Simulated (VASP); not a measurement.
## Pt: single point with r2SCAN

Crystal: Pt.

```
Pt
1.0
     0.00000    2.69511    2.69511
     2.69511    0.00000    2.69511
     2.69511    2.69511    0.00000
Pt
2
Direct
  0.85250 0.88250 0.88250
  0.14750 0.11750 0.11750
```

This cell differs from its parent crystal: shortest bond scaled by 0.94.

| Quantity | Value |
| --- | --- |
| Program | VASP 6.6.1 |
| Task | single point |
| Functional | r2SCAN |
| Potentials or basis | VASP PAW PBE potentials, release 64 (Pt) |
| Cutoff | 550 eV |
| k mesh | 10 × 10 × 10 |
| Occupations | fermi-dirac, width 0.05 eV |
| Spin | no spin polarisation |

| Property | Result |
| --- | --- |
| Pressure | 39.6 GPa |
| Largest force | 3.708 eV/Å |
| Band gap on the k mesh | zero (bands 10 and 11 overlap by 1.20 eV) |

Forces in eV/Å, atoms in the order of the input:
```
Pt  -2.141  2.141  2.141
Pt   2.141 -2.141 -2.141
```

Stress tensor (GPa, compression positive):
```
 39.59 -14.13 -14.13
-14.13  39.59  14.13
-14.13  14.13  39.59
```

Levels at points of the mesh, in eV from the Fermi level:
```csv
k point,band 8,band 9,band 10,band 11,band 12,band 13
"(0.00, 0.00, 0.00)",-2.58,-2.58,-0.13,-0.13,11.38,11.84
"(0.50, 0.00, 0.00)",-2.13,-2.13,0.06,0.06,1.50,9.19
"(0.00, 0.50, 0.00)",-2.11,-1.72,-0.87,-0.72,0.80,8.88
"(0.50, 0.50, 0.00)",-3.17,-0.32,-0.09,1.45,1.51,3.95
```

Run time: 7.9 min on 1 thread of Intel Xeon 8259CL, with other jobs on the host, peak memory 0.22 GiB.

Caveat: the cell differs from its parent crystal (shortest bond scaled by 0.94); the cell stands under pressure; the PAW data sets were made with another functional, which shifts forces and pressure a little; spin-orbit coupling is left out, which moves the levels of the heavy elements.
